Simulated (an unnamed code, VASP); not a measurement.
# Two plane-wave programs on CaSe

```
Ca Se
1.0
     0.00000    3.08624    2.92839
     3.08624    0.00000    2.92839
     3.08624    3.08624    0.00000
Ca Se
1 1
Direct
  0.00000 0.00000 0.00000
  0.50000 0.50000 0.50000
```

Change from the starting cell: epitaxial_xy strain +4.0%.

Alike in both runs: task single point; functional HSE06; k mesh 6 × 6 × 6; no spin polarisation.

|  | VASP | unnamed code |
| --- | --- | --- |
| version | VASP 6.6.1 | unnamed code |
| potentials or method | VASP PAW PBE potentials, release 64 (Ca_sv, Se) | plane waves, PAW |
| plane-wave cutoff (eV) | 520 | 420 |
| occupations | gaussian, width 0.01 eV | fixed |
| valence electrons in the cell | 16 | 26 |

|  | VASP | unnamed code | unnamed code less VASP |
| --- | --- | --- | --- |
| gap on the k mesh at the Fermi level (eV) | 3.12 | 3.11 | -0.010 |
| pressure (GPa) | -2.4 | -2.5 | -0.04 |
| traceless stress, the component that is largest in VASP (GPa) | 2.62 | 2.59 | -0.028 |

VASP's potentials hold 16 valence electrons a cell and the unnamed code's 26, so a difference there can come from the potentials and not from the codes. The unnamed code's warnings: stress exchange threshold loose, stress scf threshold loose.

Cost of the runs:

|  | VASP | unnamed code |
| --- | --- | --- |
| wall time | not given | 286 s |
| run on | 2 cores (one MPI rank each) | 2 threads |
| processor | AMD EPYC 9R45 (Zen 5) | not recorded |
| launch command | `mpirun -np 2 vasp_std > vasp.out` | `dft run input.yaml --threads 2 --pin off --max-ram 2211MiB --backend cpu --events-out ev --progress --plain --runs-dir out` |

Each run was timed once on a host shared with other jobs, which can slow it. A run may also have computed things that aren't shown. The unnamed code was a development build.
